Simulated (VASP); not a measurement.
# SnO2 (Pnnm) in VASP: further runs

Runs on SnO2. Level: LDA. Tasks: relaxation of shape and atoms at fixed volume, single point.

Program: VASP 6.6.1. These are calculated values, not measurements. Logs are shortened: lines on timing, memory, paths and dates and some standing lists are left out, and cuts for length are marked.

**1. The cell of the first run**

The typed cell holds 6 atoms: a = 4.768 Å, b = 4.771 Å, c = 3.222 Å, α = 90.00°, β = 90.00°, γ = 90.00°.

**2. Relaxation of shape and atoms at fixed volume, LDA (12.21 Å³/atom)**

Input file INCAR:

```
PREC = Accurate
ENCUT = 600
EDIFF = 1E-6
ISMEAR = 0
SIGMA = 0.02
LREAL = False
LASPH = True
NELM = 60
ALGO = Normal
ISIF = 4
LWAVE = False
LCHARG = False
IBRION = 2
NSW = 50
EDIFFG = -0.01
```

Input file KPOINTS:

```
Automatic mesh
0
Gamma
  6 6 8
```

Input file POSCAR:

```
SnO2
1.0
    4.7680197781      0.0000000000      0.0000000000
    0.0000000000      4.7710242465      0.0000000000
    0.0000000000      0.0000000000      3.2216058078
Sn O
2 4
Direct
    0.5000000000      0.5000000000      0.5000000000
    0.0000000000      0.0000000000      0.0000000000
    0.3055669669      0.3065721211      0.0000000000
    0.8055669669      0.1934278789      0.5000000000
    0.1944330331      0.8065721211      0.5000000000
    0.6944330331      0.6934278789      0.0000000000
```

Potentials or basis: VASP PAW LDA potentials, release 64 (Sn_d, O).

Command:

```console
> cat potpaw_LDA.64/Sn_d/POTCAR potpaw_LDA.64/O/POTCAR > POTCAR
> mpirun -np 1 vasp_std > vasp.out
```

OUTCAR:

```text
PREC = Accurate
   ENCUT = 600
   EDIFF = 1E-6
   ISMEAR = 0
   LREAL = False
   LASPH = True
   NELM = 60
   ISIF = 4
   IBRION = 2
   NSW = 50
   EDIFFG = -0.01

 ion  position               nearest neighbor table
   1  0.500  0.500  0.500-   4 2.06   5 2.06   3 2.08   6 2.08   3 2.08   6 2.08   2 3.74   2 3.74
                             2 3.74   2 3.74   2 3.74   2 3.74   2 3.74   2 3.74
   2  0.000  0.000  0.000-   3 2.06   6 2.06   5 2.08   4 2.08   4 2.08   5 2.08   1 3.74   1 3.74
                             1 3.74   1 3.74   1 3.74   1 3.74   1 3.74   1 3.74
   3  0.306  0.307  0.000-   2 2.06   1 2.08   1 2.08
   4  0.806  0.193  0.500-   1 2.06   2 2.08   2 2.08
   5  0.194  0.807  0.500-   1 2.06   2 2.08   2 2.08
   6  0.694  0.693  0.000-   2 2.06   1 2.08   1 2.08

  LATTYP: Found a simple orthorhombic cell.
 ALAT       =     3.2216058078
 B/A-ratio  =     1.4800134040
 C/A-ratio  =     1.4809460037

  Lattice vectors:

 A1 = (   0.0000000000,   0.0000000000,   3.2216058078)
 A2 = (   4.7680197781,   0.0000000000,   0.0000000000)
 A3 = (   0.0000000000,   4.7710242465,   0.0000000000)

Analysis of symmetry for initial positions (statically):
=====================================================================
 Subroutine PRICEL returns:
 Original cell was already a primitive cell.

 Routine SETGRP: Setting up the symmetry group for a
 simple orthorhombic supercell.

 Subroutine GETGRP returns: Found  8 space group operations
 (whereof  4 operations were pure point group operations)
 out of a pool of  8 trial point group operations.

The static configuration has the point symmetry C_2h.
 The point group associated with its full space group is D_2h.

Analysis of symmetry for dynamics (positions and initial velocities):
=====================================================================
 Subroutine PRICEL returns:
 Original cell was already a primitive cell.

 Routine SETGRP: Setting up the symmetry group for a
 simple orthorhombic supercell.

 Subroutine GETGRP returns: Found  8 space group operations
 (whereof  4 operations were pure point group operations)
 out of a pool of  8 trial point group operations.

The dynamic configuration has the point symmetry C_2h.
 The point group associated with its full space group is D_2h.

 Subroutine INISYM returns: Found  8 space group operations
 (whereof  4 operations are pure point group operations),
 and found     1 'primitive' translations

----------------------------------------------------------------------------------------

                                     Primitive cell

  volume of cell :      73.2862

  direct lattice vectors                    reciprocal lattice vectors
     4.768019778  0.000000000  0.000000000     0.209730674  0.000000000  0.000000000
     0.000000000  4.771024246  0.000000000     0.000000000  0.209598599  0.000000000
     0.000000000  0.000000000  3.221605808     0.000000000  0.000000000  0.310404208

  length of vectors
     4.768019778  4.771024246  3.221605808     0.209730674  0.209598599  0.310404208

  position of ions in fractional coordinates (direct lattice)
     0.500000000  0.500000000  0.500000000
     0.000000000  0.000000000  0.000000000
     0.305566967  0.306572121  0.000000000
     0.805566967  0.193427879  0.500000000
     0.194433033  0.806572121  0.500000000
     0.694433033  0.693427879  0.000000000

  ion indices of the primitive-cell ions
   primitive index   ion index
                 1           1
                 2           2
                 3           3
                 4           4
                 5           5
                 6           6

----------------------------------------------------------------------------------------

 KPOINTS: Automatic mesh

Automatic generation of k-mesh.
 Grid dimensions read from file:
 generate k-points for:    6    6    8

 Generating k-lattice:

  Cartesian coordinates                     Fractional coordinates (reciprocal lattice)
[... 46 lines left out ...]
   ISIF   =      4    stress and relaxation
   ISYM   =      2    0-nonsym 1-usesym 2-fastsym
   POTIM  = 0.5000    time-step for ionic-motion
   TEBEG  =    0.0;   TEEND  =   0.0 temperature during run
   PSTRESS=    0.0 pullay stress
   NELECT =      52.0000    total number of electrons
   NUPDOWN=      -1.0000    fix difference up-down
   EMIN   =  10.00;   EMAX   =-10.00  energy-range for DOS
   EFERMI =   0.00;   METHOD = LEGACY
   ISMEAR =     0;   SIGMA  =   0.02  broadening in eV -4-tet -1-fermi 0-gaus
   EFERMI_NEDOS =   21; number of points for ismear=-14 and -15
   IALGO  =     38    algorithm
   IMIX   =      4    mixing-type and parameters
     AMIX     =   0.40;   BMIX     =  1.00
     AMIX_MAG =   1.60;   BMIX_MAG =  1.00
  volume/ion in A,a.u.               =      12.21        82.43
  Fermi-wavevector in a.u.,A,eV,Ry     =   1.460165  2.759312 29.008733  2.132082
  Thomas-Fermi vector in A             =   2.576647
   LORBIT       =      0    0 simple, 1 ext, 2 COOP (PROOUT), +10 PAW based schemes
   GGA     = CA    functional components
   LHFCALC =     F    Hartree Fock is set to
   AEXX    =    0.0000 exact exchange contribution
   IVDW    =     0    specifies the selected vdW correction
   LEPSILON=     F    determine dielectric tensor
   LRPA    =     F    only Hartree local field effects (RPA)
 conjugate gradient relaxation of ions
 non-spin polarized calculation
 Gauss-broadening in eV      SIGMA  =   0.02
  energy-cutoff  :      600.00
  volume of cell :       73.29
 maximum number of plane-waves:      2473
 NGX is ok and might be reduce to    40

--------------------------------------- Ionic step        1  -------------------------------------------

 number of electron      52.0000004 magnetization

 Free energy of the ion-electron system (eV)
  ---------------------------------------------------
  ext. energy  EPLUGINS =         0.00000000
  ---------------------------------------------------
  free energy    TOTEN  =       -42.26577074 eV

  energy without entropy =      -42.26577074  energy(sigma->0) =      -42.26577074

------------------------ aborting loop because EDIFF is reached ----------------------------------------

  FORCE on cell =-STRESS in cart. coord.  units (eV):
  Direction    XX          YY          ZZ          XY          YZ          ZX
  --------------------------------------------------------------------------------------
  -------------------------------------------------------------------------------------
  Total       -2.1950608     -2.2004490     -2.7567544      0.0000000      0.0000000      0.0000000
  in kB      -47.9882676    -48.1060638    -60.2679734      0.0000000      0.0000000      0.0000000
  external PRESSURE =     -52.1207683 kB  Pullay stress =       0.0000000 kB
[... 145 lines left out ...]
  energy  without entropy=      -42.2671655266  energy(sigma->0) =      -42.26716553

--------------------------------------- Ionic step        5  -------------------------------------------

 number of electron      52.0000007 magnetization

 Free energy of the ion-electron system (eV)
  ---------------------------------------------------
  ext. energy  EPLUGINS =         0.00000000
  ---------------------------------------------------
  free energy    TOTEN  =       -42.26719790 eV

  energy without entropy =      -42.26719790  energy(sigma->0) =      -42.26719790

 E-fermi :   5.7005     XC(G=0): -11.6735

 val. band max:        5.5807251955   @ k =   0.0000   0.0000   0.0000
 cond. band min:       6.4606589055   @ k =   0.0000   0.0000   0.0000
 fundamental gap:      0.8799337100
 Fermi energy:         5.7004867302

 k-point     1 :       0.0000    0.0000    0.0000
  band No.  band energies     occupation
      1     -15.3878      2.00000
      2     -14.6853      2.00000
      3     -14.4415      2.00000
      4     -14.4228      2.00000
      5     -14.4227      2.00000
      6     -14.3359      2.00000
[... 805 lines left out ...]
     30      12.9108      0.00000
     31      15.5043      0.00000

 [... further k-points ...]
[... 5 lines left out ...]
  --------------------------------------------------------------------------------------
  -------------------------------------------------------------------------------------
  Total       -2.2478743     -2.2527348     -2.2793739     -0.0000000      0.0000000      0.0000000
  in kB      -49.1428724    -49.2491309    -49.8315129     -0.0000000      0.0000000      0.0000000
  external PRESSURE =     -49.4078387 kB  Pullay stress =       0.0000000 kB
[... 21 lines left out ...]
  FREE ENERGIE OF THE ION-ELECTRON SYSTEM (eV)
  ---------------------------------------------------
  free  energy   TOTEN  =       -42.2671978968 eV

  energy  without entropy=      -42.2671978968  energy(sigma->0) =      -42.26719790

 reached required accuracy - stopping structural energy minimisation
```

Run time: 5.5 min. Hardware: 1 thread of Intel Xeon Platinum 8559C (Emerald Rapids), shared host; peak memory 0.3 GiB.

Results:

- Free energy: -42.2672 eV
- Energy gained by relaxing: 0.2 meV/atom
- Ionic steps: 5
- Pressure after relaxing: -4.9 GPa
- Band gap on the k mesh: 0.88 eV

Forces on the atoms (eV/Å):
```
Sn   0.000  0.000  0.000
Sn   0.000  0.000  0.000
O    0.001 -0.003  0.000
O    0.001  0.003  0.000
O   -0.001 -0.003  0.000
O   -0.001  0.003  0.000
```

The path:
| step | energy change (eV) | largest force (eV/Å) | pressure (GPa) | volume (Å³) |
| --- | --- | --- | --- | --- |
| 1 | 0.0000 | 0.0765 | -5.21 | 73.29 |
| 2 | -0.0014 | 0.0139 | -4.93 | 73.29 |
| 3 | -0.0014 | 0.0134 | -4.94 | 73.29 |
| 4 | -0.0014 | 0.0115 | -4.94 | 73.29 |
| 5 | -0.0014 | 0.0027 | -4.94 | 73.29 |

Final structure:
```cif
data_structure
_symmetry_space_group_name_H-M 'P 1'
_symmetry_Int_Tables_number 1
_cell_length_a 4.7760
_cell_length_b 4.7786
_cell_length_c 3.2111
_cell_angle_alpha 90.000
_cell_angle_beta 90.000
_cell_angle_gamma 90.000
_cell_volume 73.29
loop_
_atom_site_label
_atom_site_type_symbol
_atom_site_fract_x
_atom_site_fract_y
_atom_site_fract_z
_atom_site_occupancy
Sn1 Sn 0.50000 0.50000 0.50000 1
Sn2 Sn 0.00000 0.00000 0.00000 1
O1 O 0.30606 0.30699 0.00000 1
O2 O 0.80606 0.19301 0.50000 1
O3 O 0.19394 0.80699 0.50000 1
O4 O 0.69394 0.69301 0.00000 1
```

Levels at points of the mesh, in eV from the valence-band top:
```csv
k point,band 23,band 24,band 25,band 26,band 27,band 28,band 29,band 30
"(0.00, 0.00, 0.00)",-1.28,-0.79,-0.79,0.00,0.88,5.72,5.95,5.96
"(0.50, 0.00, 0.00)",-1.24,-1.24,-0.64,-0.64,4.04,4.04,6.69,6.69
"(0.00, 0.50, 0.00)",-1.24,-1.24,-0.64,-0.64,4.05,4.05,6.70,6.70
"(0.50, 0.50, 0.00)",-1.36,-1.36,-0.89,-0.89,4.42,4.42,7.13,7.13
"(0.00, 0.00, 0.50)",-1.65,-1.65,-1.25,-1.25,5.74,5.74,9.32,9.32
"(0.50, 0.00, 0.50)",-1.09,-1.09,-0.76,-0.76,6.01,6.01,7.63,7.63
"(0.00, 0.50, 0.50)",-1.10,-1.10,-0.75,-0.75,6.01,6.01,7.63,7.63
"(0.50, 0.50, 0.50)",-0.97,-0.97,-0.82,-0.82,4.45,4.45,8.48,8.48
```

Caveat: spin-orbit coupling is left out, which moves the levels of the heavy elements.

(Continued in part 2 of 2.)
